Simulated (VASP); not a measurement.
# TiO2 (I4_1/amd) in VASP: notebook, part 2 of 2

VASP 6.6.1.

## Step 5: Single point, PBE+U

INCAR

```
SYSTEM = TiO2
PREC = Accurate ; ENCUT = 600
EDIFF = 1E-6 ; ISMEAR = 0
SIGMA = 0.05 ; LREAL = .False.
LASPH = .True. ; NELM = 200
ALGO = Normal ; ISIF = 2
LWAVE = .False. ; LCHARG = .True.
LMAXMIX = 4 ; LDAU = .True.
LDAUTYPE = 2 ; LDAUL = 2 -1
LDAUU = 4 0 ; LDAUJ = 0 0
LDAUPRINT = 1 ; GGA = PE
LELF = .True. ; LVHAR = .True.
NBANDS = 33 ; GGA_COMPAT = .False.
```

KPOINTS

```
regular mesh
0
Gamma
  8 8 8
  0 0 0
```

POSCAR

```
TiO2
1.0
   -1.8308501506      1.8308501506      5.3142256471
    1.8308501506     -1.8308501506      5.3142256471
    1.8308501506      1.8308501506     -5.3142256471
Ti O
2 4
Direct
    0.0000000000      0.0000000000      0.0000000000
    0.7500000000      0.2500000000      0.5000000000
    0.2206094541      0.2206094541      0.0000000000
    0.9706094541      0.4706094541      0.5000000000
    0.5293905459      0.0293905459      0.5000000000
    0.7793905459      0.7793905459      0.0000000000
```

Potentials or basis: VASP PAW PBE potentials, release 64 (Ti_sv, O).

On the command line:

```
cat potpaw_PBE.64/Ti_sv/POTCAR potpaw_PBE.64/O/POTCAR > POTCAR
mpirun -np 1 vasp_std > vasp.out
```

OUTCAR:

```text
SYSTEM = TiO2
   PREC = Accurate
   ENCUT = 600
   EDIFF = 1E-6
   ISMEAR = 0
   LREAL = .False.
   LASPH = .True.
   NELM = 200
   ISIF = 2
   GGA = PE

 ion  position               nearest neighbor table
   1  0.000  0.000  0.000-   5 1.86   4 1.86   5 1.86   4 1.86   3 2.34   6 2.34
   2  0.750  0.250  0.500-   6 1.86   3 1.86   6 1.86   3 1.86   4 2.34   5 2.34
   3  0.221  0.221  0.000-   2 1.86   2 1.86   1 2.34
   4  0.971  0.471  0.500-   1 1.86   1 1.86   2 2.34
   5  0.529  0.029  0.500-   1 1.86   1 1.86   2 2.34
   6  0.779  0.779  0.000-   2 1.86   2 1.86   1 2.34

  LATTYP: Found a body centered tetragonal cell.
 ALAT       =     3.6617003012
 C/A-ratio  =     2.9026000000

  Lattice vectors:

 A1 = (  -1.8308501506,   1.8308501506,   5.3142256471)
 A2 = (   1.8308501506,  -1.8308501506,   5.3142256471)
 A3 = (   1.8308501506,   1.8308501506,  -5.3142256471)

Analysis of symmetry for initial positions (statically):
=====================================================================
 Subroutine PRICEL returns:
 Original cell was already a primitive cell.

[... 253 lines left out ...]
 fundamental gap:      2.2725843380
 Fermi energy:         4.1060289148

 k-point     1 :       0.0000    0.0000    0.0000
  band No.  band energies     occupation
      1     -54.1424      2.00000
      2     -54.1180      2.00000
      3     -30.5231      2.00000
      4     -30.3359      2.00000
      5     -30.2940      2.00000
      6     -30.2940      2.00000
[... 853 lines left out ...]
     32       8.6192      0.00000
     33      11.1389      0.00000

 [... further k-points ...]

------------------------ aborting loop because EDIFF is reached ----------------------------------------

  FORCE on cell =-STRESS in cart. coord.  units (eV):
  Direction    XX          YY          ZZ          XY          YZ          ZX
  --------------------------------------------------------------------------------------
  -------------------------------------------------------------------------------------
  Total       11.5244333     11.5244333     -6.9694570      0.0000000      0.0000000      0.0000000
  in kB      259.1341075    259.1341075   -156.7126096      0.0000000      0.0000000      0.0000000
  external PRESSURE =     120.5185351 kB  Pullay stress =       0.0000000 kB

 VOLUME and BASIS-vectors are now :
 -----------------------------------------------------------------------------
  energy-cutoff  :      600.00
  volume of cell :       71.25
      direct lattice vectors                 reciprocal lattice vectors
    -1.830850151  1.830850151  5.314225647     0.000000000  0.273097173  0.094087085
     1.830850151 -1.830850151  5.314225647     0.273097173  0.000000000  0.094087085
     1.830850151  1.830850151 -5.314225647     0.273097173  0.273097173  0.000000000

 POSITION                                       TOTAL-FORCE (eV/Angst)
 -----------------------------------------------------------------------------------
      0.00000      0.00000      0.00000         0.000000      0.000000     -0.000000
      0.00000      1.83085      2.65711         0.000000      0.000000     -0.000000
      0.00000      0.00000      2.34474        -0.000000      0.000000     -2.102730
      0.00000      1.83085      5.00185         0.000000     -0.000000     -2.102730
      0.00000      1.83085      0.31238         0.000000     -0.000000      2.102730
      0.00000      0.00000      8.28371        -0.000000      0.000000      2.102730
 -----------------------------------------------------------------------------------
    total drift:                               -0.000000     -0.000000      0.000000

  FREE ENERGIE OF THE ION-ELECTRON SYSTEM (eV)
  ---------------------------------------------------
  free  energy   TOTEN  =       -46.9098429478 eV

  energy  without entropy=      -46.9098429478  energy(sigma->0) =      -46.90984295
```

Run time: 15 min. Hardware: 1 thread of Oxide Virtual Turin-like, shared host; peak memory 0.36 GiB.

What came out:

```yaml
Free_energy: -46.9098 eV
Pressure: 12.1 GPa
Largest_force: 2.103 eV/Å
Band_gap_on_the_k_mesh: 2.27 eV (least direct gap 2.89 eV)
```

Forces in eV/Å, atoms in the order of the input:
```
Ti   0.000  0.000  0.000
Ti   0.000  0.000  0.000
O    0.000  0.000 -2.103
O    0.000  0.000 -2.103
O    0.000  0.000  2.103
O    0.000  0.000  2.103
```

Stress tensor (GPa, compression positive):
```
 25.91   0.00   0.00
  0.00  25.91   0.00
  0.00   0.00 -15.67
```

Eigenvalues of the final occupation matrices:
```tsv
site	spin	trace	eigenvalues
site 1 d	1	0.84	0.11 0.11 0.14 0.17 0.31
site 1 d	2	0.84	0.11 0.11 0.14 0.17 0.31
site 2 d	1	0.84	0.11 0.11 0.14 0.17 0.31
site 2 d	2	0.84	0.11 0.11 0.14 0.17 0.31
```

Caveat: the stress differs along the axes, from -16 to 26 GPa; forces of over 1 eV/Å act on the atoms, so gaps and moduli don't describe the material at rest. A k mesh can miss the band edges.

## Step 6: Single point, PBE+U

INCAR is that of step 5.

KPOINTS is that of step 5.

POSCAR

```
TiO2
1.0
   -1.9088507715      1.9088507715      4.8887928505
    1.9088507715     -1.9088507715      4.8887928505
    1.9088507715      1.9088507715     -4.8887928505
Ti O
2 4
Direct
    0.0000000000      0.0000000000      0.0000000000
    0.7500000000      0.2500000000      0.5000000000
    0.2052682436      0.2052682436      0.0000000000
    0.9552682436      0.4552682436      0.5000000000
    0.5447317564      0.0447317564      0.5000000000
    0.7947317564      0.7947317564      0.0000000000
```

Potentials or basis: VASP PAW PBE potentials, release 64 (Ti_sv, O).

On the command line:

```
cat potpaw_PBE.64/Ti_sv/POTCAR potpaw_PBE.64/O/POTCAR > POTCAR
mpirun -np 1 vasp_std > vasp.out
```

Wall time 11 min (1 thread of Oxide Virtual Turin-like, shared host); peak memory 0.36 GiB.

The run converged. Its results:

```
Free energy            : -48.5095 eV
Pressure               : 4.0 GPa
Largest force          : 0.149 eV/Å
Band gap on the k mesh : 2.69 eV (least direct gap 2.96 eV)
```

Forces on the atoms (eV/Å):
```
Ti   0.000  0.000  0.000
Ti   0.000  0.000  0.000
O    0.000  0.000  0.149
O    0.000  0.000  0.149
O    0.000  0.000 -0.149
O    0.000  0.000 -0.149
```

Stress tensor (GPa, compression positive):
```
4.28 0.00 0.00
0.00 4.28 0.00
0.00 0.00 3.35
```

Levels at points of the mesh, in eV from the valence-band top:
| k point | band 22 | band 23 | band 24 | band 25 | band 26 | band 27 |
| --- | --- | --- | --- | --- | --- | --- |
| (0.00, 0.00, 0.00) | -0.74 | -0.36 | -0.36 | 2.69 | 3.36 | 4.42 |
| (0.50, 0.00, 0.00) | -0.86 | -0.81 | -0.65 | 3.70 | 3.88 | 3.99 |
| (0.50, 0.50, 0.00) | -1.88 | -0.04 | -0.04 | 3.71 | 3.71 | 4.12 |
| (0.50, 0.50, 0.50) | -1.21 | -0.07 | -0.07 | 3.01 | 3.01 | 4.23 |

Eigenvalues of the final occupation matrices:
```
    site  spin  trace               eigenvalues
site 1 d     1   0.79  0.10 0.10 0.10 0.24 0.25
site 1 d     2   0.79  0.10 0.10 0.10 0.24 0.25
site 2 d     1   0.79  0.10 0.10 0.10 0.24 0.25
site 2 d     2   0.79  0.10 0.10 0.10 0.24 0.25
```

Caveat: the cell stands under pressure. A k mesh can miss the band edges.

## Step 7: Single point, PBE+U

INCAR

```
SYSTEM = TiO2
PREC = Accurate ; ENCUT = 600
EDIFF = 1E-6 ; ISMEAR = 0
SIGMA = 0.05 ; LREAL = .FALSE.
LASPH = .TRUE. ; NELM = 200
ALGO = Normal ; ISIF = 2
LWAVE = .FALSE. ; LCHARG = .FALSE.
LMAXMIX = 4 ; LDAU = .TRUE.
LDAUTYPE = 2 ; LDAUL = 2 -1
LDAUU = 4 0 ; LDAUJ = 0 0
LDAUPRINT = 1 ; GGA = PE
NBANDS = 33 ; GGA_COMPAT = .FALSE.
```

KPOINTS

```
regular mesh
0
G
  8 8 8
  0 0 0
```

POSCAR

```
TiO2
1.0
   -1.8682153282      1.8682153282      5.1037774551
    1.8682153282     -1.8682153282      5.1037774551
    1.8682153282      1.8682153282     -5.1037774551
Ti O
2 4
Direct
    0.0000000000      0.0000000000      0.0000000000
    0.7500000000      0.2500000000      0.5000000000
    0.2001545068      0.2001545068      0.0000000000
    0.9501545068      0.4501545068      0.5000000000
    0.5498454932      0.0498454932      0.5000000000
    0.7998454932      0.7998454932      0.0000000000
```

On the command line:

```
cat potpaw_PBE.64/Ti_sv/POTCAR potpaw_PBE.64/O/POTCAR > POTCAR
mpirun -np 1 vasp_std > vasp.out
```

Run time: 11 min. Hardware: 1 thread of Oxide Virtual Turin-like, shared host; peak memory 0.36 GiB.

Results (log left out):

```yaml
Free_energy: -48.3916 eV
Pressure: 6.0 GPa
Largest_force: 0.163 eV/Å
Band_gap_on_the_k_mesh: 2.90 eV (least direct gap 3.10 eV)
```

Forces on the atoms (eV/Å):
```
Ti   0.000  0.000  0.000
Ti   0.000  0.000  0.000
O    0.000  0.000  0.163
O    0.000  0.000  0.163
O    0.000  0.000 -0.163
O    0.000  0.000 -0.163
```

Stress tensor (GPa, compression positive):
```
8.62 0.00 0.00
0.00 8.62 0.00
0.00 0.00 0.71
```

Levels at points of the mesh, in eV from the valence-band top:
```
           k point  band 21  band 22  band 23  band 24  band 25  band 26  band 27  band 28
(0.00, 0.00, 0.00)    -0.83    -0.83    -0.27    -0.27     2.90     3.44     4.82     4.82
(0.50, 0.00, 0.00)    -1.66    -0.82    -0.69    -0.69     3.93     3.95     3.97     4.25
(0.50, 0.50, 0.00)    -1.77    -1.77    -0.10    -0.10     3.63     3.63     4.10     4.10
(0.50, 0.50, 0.50)    -1.14    -1.14    -0.01    -0.01     3.16     3.16     4.50     4.50
```

Eigenvalues of the final occupation matrices:
```csv
site,spin,trace,eigenvalues
site 1 d,1,0.80,0.11 0.11 0.11 0.23 0.26
site 1 d,2,0.80,0.11 0.11 0.11 0.23 0.26
site 2 d,1,0.80,0.11 0.11 0.11 0.23 0.26
site 2 d,2,0.80,0.11 0.11 0.11 0.23 0.26
```

Caveat: the stress differs along the axes, from 1 to 9 GPa.

## Step 8: The runs side by side

| cell | gap on the mesh (eV) | pressure (GPa) | largest force (eV/Å) |
| --- | --- | --- | --- |
| a = 6.077 Å, angles 145.6, 145.6, 49.4°, 6 atoms, atomic positions A | 3.07 | 9.3 | 0.14 |
| a = 5.119 Å, angles 132.6, 132.6, 69.2°, 6 atoms, atomic positions B | 2.64 | 25.4 | 5.59 |
| a = 5.585 Å, angles 140.0, 140.0, 57.8°, 6 atoms, atomic positions C | 2.77 | 16.5 | 3.51 |
| a = 5.911 Å, angles 143.9, 143.9, 52.0°, 6 atoms, atomic positions D | 2.27 | 12.1 | 2.10 |
| a = 5.585 Å, angles 140.0, 140.0, 57.8°, 6 atoms, atomic positions B | 2.69 | 4.0 | 0.15 |
| a = 5.747 Å, angles 142.1, 142.1, 54.7°, 6 atoms, atomic positions E | 2.90 | 6.0 | 0.16 |

Alike in all rows: task single point; level PBE+U; potentials or basis VASP PAW PBE potentials, release 64 (Ti_sv, O); no spin polarisation; Ti d U = 4.0 eV; k mesh 8 × 8 × 8; cutoff (eV) 600; smearing gaussian 0.05 eV.

Caveats: forces of over 1 eV/Å act on the atoms, so gaps and moduli don't describe the material at rest (at least some runs); the stress differs along the axes, from -5 to 16 GPa (at least some runs); the stress differs along the axes, from -6 to 88 GPa (at least some runs); the stress differs along the axes, from 6 to 38 GPa (at least some runs); the stress differs along the axes, from -16 to 26 GPa (at least some runs); the cell stands under pressure (at least some runs); the stress differs along the axes, from 1 to 9 GPa (at least some runs).

Absolute energies hang on the potentials; compare differences alone.
